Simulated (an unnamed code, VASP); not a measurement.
GeAu2 in VASP and in the unnamed code

```xyz
6
Lattice="0.0000 3.8041 3.8041 3.8041 0.0000 3.8041 3.8041 3.8041 0.0000" Properties=species:S:1:pos:R:3 pbc="T T T"
Ge    0.0000    0.0000    0.0000
Ge    1.9020    1.9020    1.9020
Au    4.7551    4.7551    4.7551
Au    4.7551    2.8531    2.8531
Au    2.8531    2.8531    4.7551
Au    2.8531    4.7551    2.8531
```

Alike in both runs: task relaxation of cell and atoms; functional PBE; k mesh 4 × 4 × 4; occupations gaussian, width 0.1 eV; no spin polarisation.

|  | VASP | unnamed code |
| --- | --- | --- |
| version | VASP 6.6.1 | unnamed code |
| potentials or method | VASP PAW PBE potentials, release 64 (Ge_d, Au) | scalar-relativistic, plane waves, PAW |
| plane-wave cutoff (eV) | 600 | 420 |
| valence electrons in the cell | 72 | 104 |

|  | VASP | unnamed code | unnamed code less VASP |
| --- | --- | --- | --- |
| gap on the k mesh at the Fermi level, each at its own relaxed structure (eV) | 0.29 | 0.29 | 0.000 |
| relaxed volume (Å³/atom) | 20.11 | 20.11 | +0.005 |
| relaxed length of the cell vector where the two differ most in proportion (Å) | 5.546 | 5.547 | +0.0005 |

VASP's potentials hold 72 valence electrons a cell and the unnamed code's 104, so a difference there can come from the potentials and not from the codes.

Spin-orbit coupling is off throughout.

Time and hardware:

|  | VASP | unnamed code |
| --- | --- | --- |
| wall time | not given | 17 s |
| run on | 1 core | 1 thread |
| processor | AMD EPYC 9R45 (Zen 5) | Intel Xeon Platinum 8375C (Ice Lake) |
| launch command | `mpirun -np 1 vasp_std > vasp.out` | `dft run input.yaml --threads 1 --pin off --max-ram 2560MiB --backend cpu --events-out ev --progress --plain --runs-dir out` |

Each run was timed once on a host shared with other jobs, which can slow it. The unnamed code's time covers its whole relaxation, of 5 steps. The unnamed code was a development build. These times show the scale of the cost.
